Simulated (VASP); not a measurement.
# HfO2 (fluorite type) (Fm-3m) in VASP: single point with r2SCAN

Aim: the single point of HfO2 (fluorite type) with r2SCAN.

All numbers are computed with VASP 6.6.1; they aren't measurements. Logs are shortened: lines on timing, memory, paths and dates and some standing lists are left out, and cuts for length are marked.

## (1) The cell of the first run

The structure is cubic, space group Fm-3m (No. 225). Conventional cell: a = 4.696 Å, b = 4.696 Å, c = 4.696 Å, α = 90.00°, β = 90.00°, γ = 90.00°. Within 2.7 Å of Hf (site symmetry m-3m) lie 8 O at 2.03 Å. O (site symmetry -43m) has 4 Hf at 2.03 Å and 6 O at 2.35 Å within 2.7 Å.

## (2) Single point, r2SCAN (8.63 Å³/atom)

File POSCAR:

```
HfO2
1.0
    0.0000000000      2.3480218747      2.3480218747
    2.3480218747      0.0000000000      2.3480218747
    2.3480218747      2.3480218747      0.0000000000
Hf O
1 2
Direct
    0.0000000000      0.0000000000      0.0000000000
    0.2500000000      0.2500000000      0.2500000000
    0.7500000000      0.7500000000      0.7500000000
```

File INCAR.step1:

```
ALGO = Normal ; EDIFF = 1E-5
ENCUT = 660 ; GGA = PE
GGA_COMPAT = False ; ISMEAR = -1
LASPH = True ; LCHARG = False
LREAL = False ; LWAVE = True
NBANDS = 18 ; NELM = 120
PREC = Accurate ; SIGMA = 0.1
```

File INCAR.step2:

```
ALGO = Normal ; EDIFF = 1E-6
ENCUT = 660 ; GGA_COMPAT = False
ISIF = 2 ; ISMEAR = -1
ISTART = 1 ; LASPH = True
LCHARG = False ; LMIXTAU = True
LREAL = False ; LWAVE = False
METAGGA = R2SCAN ; NBANDS = 18
NELM = 120 ; PREC = Accurate
SIGMA = 0.1
```

File KPOINTS:

```
k-points
0
Gamma
  11 11 11
```

Potentials or basis: VASP PAW PBE potentials, release 64 (Hf_pv, O).

Command:

```bash
> cat potpaw_PBE.64/Hf_pv/POTCAR potpaw_PBE.64/O/POTCAR > POTCAR
> cp INCAR.step1 INCAR
> mpirun -np 1 vasp_std > vasp.out
> cp INCAR.step2 INCAR
> mpirun -np 1 vasp_std > vasp.out
```

OUTCAR:

```text
EDIFF = 1E-6
   ENCUT = 660
   ISIF = 2
   ISMEAR = -1
   ISTART = 1
   LASPH = True
   LREAL = False
   METAGGA = R2SCAN
   NELM = 120
   PREC = Accurate

 ion  position               nearest neighbor table
   1  0.000  0.000  0.000-   3 2.03   3 2.03   3 2.03   2 2.03   2 2.03   2 2.03   3 2.03   2 2.03

   2  0.250  0.250  0.250-   1 2.03   1 2.03   1 2.03   1 2.03
   3  0.750  0.750  0.750-   1 2.03   1 2.03   1 2.03   1 2.03

  LATTYP: Found a face centered cubic cell.
 ALAT       =     4.6960437494

  Lattice vectors:

 A1 = (   0.0000000000,   2.3480218747,   2.3480218747)
 A2 = (   2.3480218747,   0.0000000000,   2.3480218747)
 A3 = (   2.3480218747,   2.3480218747,   0.0000000000)

Analysis of symmetry for initial positions (statically):
=====================================================================
 Subroutine PRICEL returns:
 Original cell was already a primitive cell.

 Routine SETGRP: Setting up the symmetry group for a
 face centered cubic supercell.

 Subroutine GETGRP returns: Found 48 space group operations
 (whereof 48 operations were pure point group operations)
 out of a pool of 48 trial point group operations.

The static configuration has the point symmetry O_h .

Analysis of symmetry for dynamics (positions and initial velocities):
=====================================================================
 Subroutine PRICEL returns:
 Original cell was already a primitive cell.

 Routine SETGRP: Setting up the symmetry group for a
 face centered cubic supercell.

 Subroutine GETGRP returns: Found 48 space group operations
 (whereof 48 operations were pure point group operations)
 out of a pool of 48 trial point group operations.

The dynamic configuration has the point symmetry O_h .

 Subroutine INISYM returns: Found 48 space group operations
 (whereof 48 operations are pure point group operations),
 and found     1 'primitive' translations

----------------------------------------------------------------------------------------

                                     Primitive cell

  volume of cell :      25.8903

  direct lattice vectors                    reciprocal lattice vectors
     0.000000000  2.348021875  2.348021875    -0.212945205  0.212945205  0.212945205
[... 77 lines left out ...]
   NGXF,Y,Z  is equivalent  to a cutoff of  28.04, 28.04, 28.04 a.u.
 SYSTEM =  unknown system
   PREC   = accura    normal or accurate (medium, high low for compatibility)
   ISTART =      1    job   : 0-new  1-cont  2-samecut
   ICHARG =      0    charge: 1-file 2-atom 10-const
   ISPIN  =      1    spin polarized calculation?
   LNONCOLLINEAR =      F non collinear calculations
   LSORBIT =      F    spin-orbit coupling
   LASPH  =      T    aspherical Exc in radial PAW
   ENCUT  =  660.0 eV  48.51 Ry    6.96 a.u.   6.96  6.96  6.96*2*pi/ulx,y,z
   NELM   =    120;   NELMIN=  2; NELMDL=  0     # of ELM steps
   EDIFF  = 0.1E-05   stopping-criterion for ELM
   LREAL  =      F    real-space projection
   EDIFFG = 0.1E-04   stopping-criterion for IOM
   NSW    =      0    number of steps for IOM
   IBRION =     -1    ionic relax: 0-MD 1-quasi-New 2-CG
   NFREE  =      0    steps in history (QN), initial steepest desc. (CG)
   ISIF   =      2    stress and relaxation
   ISYM   =      2    0-nonsym 1-usesym 2-fastsym
   POTIM  = 0.5000    time-step for ionic-motion
   TEBEG  =    0.0;   TEEND  =   0.0 temperature during run
   PSTRESS=    0.0 pullay stress
   NELECT =      22.0000    total number of electrons
   NUPDOWN=      -1.0000    fix difference up-down
   EMIN   =  10.00;   EMAX   =-10.00  energy-range for DOS
   EFERMI =   0.00;   METHOD = LEGACY
   ISMEAR =    -1;   SIGMA  =   0.10  broadening in eV -4-tet -1-fermi 0-gaus
   EFERMI_NEDOS =   21; number of points for ismear=-14 and -15
   IALGO  =     38    algorithm
   IMIX   =      4    mixing-type and parameters
     AMIX     =   0.40;   BMIX     =  1.00
     AMIX_MAG =   1.60;   BMIX_MAG =  1.00
  volume/ion in A,a.u.               =       8.63        58.24
  Fermi-wavevector in a.u.,A,eV,Ry     =   1.550614  2.930235 32.713882  2.404403
  Thomas-Fermi vector in A             =   2.655252
   LORBIT       =      0    0 simple, 1 ext, 2 COOP (PROOUT), +10 PAW based schemes
   METAGGA = R2SCAN    functional components
   LHFCALC =     F    Hartree Fock is set to
   AEXX    =    0.0000 exact exchange contribution
   IVDW    =     0    specifies the selected vdW correction
   LEPSILON=     F    determine dielectric tensor
   LRPA    =     F    only Hartree local field effects (RPA)
 non-spin polarized calculation
  energy-cutoff  :      660.00
  volume of cell :       25.89
 maximum number of plane-waves:      1010
   NGX = 13   NGY = 13   NGZ = 13

 number of electron      22.0000000 magnetization

 Free energy of the ion-electron system (eV)
  ---------------------------------------------------
  ext. energy  EPLUGINS =         0.00000000
  ---------------------------------------------------
  free energy    TOTEN  =       -67.15863914 eV

  energy without entropy =      -67.15863914  energy(sigma->0) =      -67.15863914

 E-fermi :   7.9971     XC(G=0): -13.9787

 val. band max:        6.0083468695   @ k =  -0.4545   0.4545   0.0000
 cond. band min:      10.9886922504   @ k =   0.0000   0.0000   0.0000
 fundamental gap:      4.9803453809
 Fermi energy:         7.9971064163

 k-point     1 :       0.0000    0.0000    0.0000
  band No.  band energies     occupation
      1     -23.5539      2.00000
      2     -23.5539      2.00000
      3     -23.5539      2.00000
      4     -15.2313      2.00000
      5     -10.9849      2.00000
      6      -1.0205      2.00000
[... 481 lines left out ...]
      5     -11.9855      2.00000
      6      -0.3411      2.00000
[... 10 lines left out ...]
     17      19.3658      0.00000
     18      20.2466      0.00000

 [... further k-points ...]
[... 5 lines left out ...]
  --------------------------------------------------------------------------------------
  -------------------------------------------------------------------------------------
  Total       14.4233529     14.4233529     14.4233529      0.0000000      0.0000000      0.0000000
  in kB      892.5661269    892.5661269    892.5661269      0.0000000      0.0000000      0.0000000
  external PRESSURE =     892.5661269 kB  Pullay stress =       0.0000000 kB

 VOLUME and BASIS-vectors are now :
 -----------------------------------------------------------------------------
  energy-cutoff  :      660.00
  volume of cell :       25.89
      direct lattice vectors                 reciprocal lattice vectors
     0.000000000  2.348021875  2.348021875    -0.212945205  0.212945205  0.212945205
     2.348021875  0.000000000  2.348021875     0.212945205 -0.212945205  0.212945205
     2.348021875  2.348021875  0.000000000     0.212945205  0.212945205 -0.212945205

 POSITION                                       TOTAL-FORCE (eV/Angst)
 -----------------------------------------------------------------------------------
      0.00000      0.00000      0.00000        -0.000000      0.000000      0.000000
      1.17401      1.17401      1.17401         0.000000     -0.000000     -0.000000
      3.52203      3.52203      3.52203        -0.000000      0.000000      0.000000
 -----------------------------------------------------------------------------------
    total drift:                                0.000000      0.000000      0.000000

  FREE ENERGIE OF THE ION-ELECTRON SYSTEM (eV)
  ---------------------------------------------------
  free  energy   TOTEN  =       -67.1586391377 eV

  energy  without entropy=      -67.1586391375  energy(sigma->0) =      -67.15863914
```

It took 2.4 min on 1 thread of Intel Xeon (Emerald Rapids), shared host; peak memory 0.19 GiB.

Results:

```
Free energy            : -67.1586 eV
Pressure               : 89.3 GPa
Band gap on the k mesh : 4.98 eV (least direct gap 5.17 eV)
```

Caveat: the cell stands under pressure; the PAW data sets were made with another functional, which shifts forces and pressure a little; spin-orbit coupling is left out, which moves the levels of the heavy elements; an odd mesh through Γ misses points on the zone boundary, where band edges can lie.
